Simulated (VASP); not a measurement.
# Ni (Fm-3m) in VASP: further runs, part 2 of 2

VASP 6.6.1.

## Step 3: Single point, HSE06

This run uses another cell than the first one, of 11.24 Å³/atom, 1.030 times its volume.

Input file POSCAR:

```
Ni
1.0
    0.0000000000      1.7780947537      1.7780947537
    1.7780947537      0.0000000000      1.7780947537
    1.7780947537      1.7780947537      0.0000000000
Ni
1
Direct
    0.0000000000      0.0000000000      0.0000000000
```

Input file INCAR.step1:

```
SYSTEM = Ni
PREC = Accurate
ENCUT = 520
EDIFF = 1E-5
ISMEAR = -1
SIGMA = 0.1
LREAL = .FALSE.
LASPH = .TRUE.
NELM = 80
ALGO = Normal
ISIF = 2
LWAVE = .TRUE.
GGA = PE
NBANDS = 11
```

Input file INCAR.step2:

```
SYSTEM = Ni
PREC = Accurate
ENCUT = 520
EDIFF = 1E-6
ISMEAR = -1
SIGMA = 0.1
LREAL = .FALSE.
LASPH = .TRUE.
NELM = 80
ALGO = Normal
ISIF = 2
LWAVE = .FALSE.
LCHARG = .TRUE.
GGA = PE
LHFCALC = .TRUE.
HFSCREEN = 0.2079
PRECFOCK = Normal
LELF = .TRUE.
LVHAR = .TRUE.
ISTART = 1
NBANDS = 11
```

Input file KPOINTS:

```
regular mesh
0
G
  6 6 6
  0 0 0
```

Potentials or basis: VASP PAW PBE potentials, release 64 (Ni).

Launch:

```bash
cat potpaw_PBE.64/Ni/POTCAR > POTCAR
cp INCAR.step1 INCAR
mpirun -np 1 vasp_std > vasp.out
cp INCAR.step2 INCAR
mpirun -np 1 vasp_std > vasp.out
```

OUTCAR:

```text
SYSTEM = Ni
   PREC = Accurate
   ENCUT = 520
   EDIFF = 1E-6
   ISMEAR = -1
   LREAL = .FALSE.
   LASPH = .TRUE.
   NELM = 80
   ISIF = 2
   GGA = PE
   LHFCALC = .TRUE.
   HFSCREEN = 0.2079
   PRECFOCK = Normal
   ISTART = 1

 ion  position               nearest neighbor table
   1  0.000  0.000  0.000-

  LATTYP: Found a face centered cubic cell.
 ALAT       =     3.5561895074

  Lattice vectors:

 A1 = (   0.0000000000,   1.7780947537,   1.7780947537)
 A2 = (   1.7780947537,   0.0000000000,   1.7780947537)
 A3 = (   1.7780947537,   1.7780947537,   0.0000000000)

Analysis of symmetry for initial positions (statically):
=====================================================================
 Subroutine PRICEL returns:
 Original cell was already a primitive cell.

 Routine SETGRP: Setting up the symmetry group for a
 face centered cubic supercell.

 Subroutine GETGRP returns: Found 48 space group operations
 (whereof 48 operations were pure point group operations)
 out of a pool of 48 trial point group operations.

The static configuration has the point symmetry O_h .

Analysis of symmetry for dynamics (positions and initial velocities):
=====================================================================
 Subroutine PRICEL returns:
 Original cell was already a primitive cell.

 Routine SETGRP: Setting up the symmetry group for a
 face centered cubic supercell.

 Subroutine GETGRP returns: Found 48 space group operations
 (whereof 48 operations were pure point group operations)
 out of a pool of 48 trial point group operations.

The dynamic configuration has the point symmetry O_h .

 Subroutine INISYM returns: Found 48 space group operations
 (whereof 48 operations are pure point group operations),
 and found     1 'primitive' translations

[... 113 lines left out ...]
   NKREDY  =     1    reduce k-point grid by
   NKREDZ  =     1    reduce k-point grid by
   AEXX    =    0.2500 exact exchange contribution
   HFSCREEN=    0.2079 screening length (either q_TF or 0.3 A-1)
   HFSCREENC=   0.2079 screening length for correlation (either q_TF or 0.3 A-1)
   ENCUTFOCK=  -1.0 apply spherical cutoff to Coloumb kernel
   IVDW    =     0    specifies the selected vdW correction
   LEPSILON=     F    determine dielectric tensor
   LRPA    =     F    only Hartree local field effects (RPA)
 non-spin polarized calculation
  energy-cutoff  :      520.00
  volume of cell :       11.24
 maximum number of plane-waves:       310
  NGX = 16; NGY = 16; NGZ = 16

 number of electron      10.0000005 magnetization

 Free energy of the ion-electron system (eV)
  ---------------------------------------------------
  ext. energy  EPLUGINS =         0.00000000
  ---------------------------------------------------
  free energy    TOTEN  =        -6.02243905 eV

  energy without entropy =       -5.97119504  energy(sigma->0) =       -5.99681704

 E-fermi :   7.8953     XC(G=0): -10.5796

 val. band max:        7.8067974295   @ k =   0.5000   0.1667   0.0000
 cond. band min:       7.9599586314   @ k =  -0.3333   0.3333   0.1667
 fundamental gap:      0.1531612019
 Fermi energy:         7.8952947259

 k-point     1 :       0.0000    0.0000    0.0000
  band No.  band energies     occupation
      1      -1.0981      2.00000
      2       5.6921      2.00000
      3       5.6921      2.00000
      4       5.6921      2.00000
      5       6.3419      2.00000
      6       6.3419      2.00000
      7      33.2538      0.00000
      8      37.2578      0.00000
      9      37.2578      0.00000
     10      37.2578      0.00000
     11      40.3990      0.00000
[... 197 lines left out ...]
 k-point    16 :      -0.3333    0.5000    0.1667
  band No.  band energies     occupation
      1       3.5307      2.00000
      2       4.3535      2.00000
      3       6.1792      2.00000
      4       6.6132      1.99999
      5       8.3565      0.01967
      6      14.8073      0.00000
      7      19.1278      0.00000
      8      20.0274      0.00000
      9      21.6708      0.00000
     10      35.5890      0.00000
     11      38.9716      0.00000

------------------------ aborting loop because EDIFF is reached ----------------------------------------

  FORCE on cell =-STRESS in cart. coord.  units (eV):
  Direction    XX          YY          ZZ          XY          YZ          ZX
  --------------------------------------------------------------------------------------
  -------------------------------------------------------------------------------------
  Total       -0.8820359     -0.8820359     -0.8820359     -0.0000000     -0.0000000      0.0000000
  in kB     -125.6904149   -125.6904149   -125.6904149     -0.0000000     -0.0000000      0.0000000
  external PRESSURE =    -125.6904149 kB  Pullay stress =       0.0000000 kB

 VOLUME and BASIS-vectors are now :
 -----------------------------------------------------------------------------
  energy-cutoff  :      520.00
  volume of cell :       11.24
      direct lattice vectors                 reciprocal lattice vectors
     0.000000000  1.778094754  1.778094754    -0.281199862  0.281199862  0.281199862
     1.778094754  0.000000000  1.778094754     0.281199862 -0.281199862  0.281199862
     1.778094754  1.778094754  0.000000000     0.281199862  0.281199862 -0.281199862

 POSITION                                       TOTAL-FORCE (eV/Angst)
 -----------------------------------------------------------------------------------
      0.00000      0.00000      0.00000         0.000000      0.000000      0.000000
 -----------------------------------------------------------------------------------
    total drift:                                0.000000      0.000000      0.000000

  FREE ENERGIE OF THE ION-ELECTRON SYSTEM (eV)
  ---------------------------------------------------
  free  energy   TOTEN  =        -6.0224390463 eV

  energy  without entropy=       -5.9711950401  energy(sigma->0) =       -5.99681704
```

OUTCAR.step1:

```text
SYSTEM = Ni
   PREC = Accurate
   ENCUT = 520
   EDIFF = 1E-5
   ISMEAR = -1
   LREAL = .FALSE.
[... 430 lines left out ...]
 -----------------------------------------------------------------------------------
      0.00000      0.00000      0.00000         0.000000      0.000000      0.000000
 -----------------------------------------------------------------------------------
    total drift:                               -0.000000     -0.000000     -0.000000

  FREE ENERGIE OF THE ION-ELECTRON SYSTEM (eV)
  ---------------------------------------------------
  free  energy   TOTEN  =        -5.4747826619 eV

  energy  without entropy=       -5.3861304661  energy(sigma->0) =       -5.43045656
```

Wall time 14 min (1 thread of AMD EPYC 7R13 (Zen 3), shared host); peak memory 0.2 GiB.

Results:

```
Free energy            : -6.0224 eV
Pressure               : -12.6 GPa
Band gap on the k mesh : zero (band 5 reaches 8.36 eV, above the bottom of band 6 at 6.34 eV)
```

Caveat: the k points lie up to 0.51 Å⁻¹ apart; the PAW data sets were made with another functional, which shifts forces and pressure a little; the run has no spin polarisation.

## Step 4: Single point, HSE06

This run uses another cell than the first one, of 11.24 Å³/atom, 1.030 times its volume.

POSCAR is that of step 3.

Input file INCAR.step1:

```
PREC = Accurate
ENCUT = 520
EDIFF = 1E-5
ISMEAR = -1
SIGMA = 0.1
LREAL = False
LASPH = True
NELM = 60
ALGO = Normal
ISIF = 2
LWAVE = True
LCHARG = False
GGA = PE
NBANDS = 11
```

Input file INCAR.step2:

```
PREC = Accurate
ENCUT = 520
EDIFF = 1E-6
ISMEAR = -1
SIGMA = 0.1
LREAL = False
LASPH = True
NELM = 60
ALGO = Normal
ISIF = 2
LWAVE = False
LCHARG = False
GGA = PE
LHFCALC = True
HFSCREEN = 0.2079
PRECFOCK = Normal
ISTART = 1
NBANDS = 11
```

Input file KPOINTS:

```
Automatic mesh
0
Gamma
  6 6 6
```

Launch:

```bash
cat potpaw_PBE.64/Ni/POTCAR > POTCAR
cp INCAR.step1 INCAR
mpirun -np 1 vasp_std > vasp.out
cp INCAR.step2 INCAR
mpirun -np 1 vasp_std > vasp.out
```

Run time: 8.4 min. Hardware: 1 thread of AMD EPYC 7R13 (Zen 3), shared host; peak memory 0.2 GiB.

The run converged. Its results:

| Property | Result |
| --- | --- |
| Free energy | -6.0224 eV |
| Pressure | -12.6 GPa |
| Band gap on the k mesh | zero (band 5 reaches 8.36 eV, above the bottom of band 6 at 6.34 eV) |

Levels at points of the mesh, in eV from the Fermi level:
```csv
k point,band 1,band 2,band 3,band 4,band 5,band 6,band 7,band 8,band 9,band 10
"(0.00, 0.00, 0.00)",-8.99,-2.20,-2.20,-2.20,-1.55,-1.55,25.36,29.36,29.36,29.36
"(0.50, 0.00, 0.00)",-4.75,-2.54,-2.54,-0.17,-0.17,0.65,7.44,23.81,26.57,26.57
"(0.50, 0.50, 0.00)",-5.00,-4.12,-0.74,0.46,0.46,3.62,10.86,16.56,16.56,21.76
```

Caveat: the k points lie up to 0.51 Å⁻¹ apart; the PAW data sets were made with another functional, which shifts forces and pressure a little; the run has no spin polarisation.
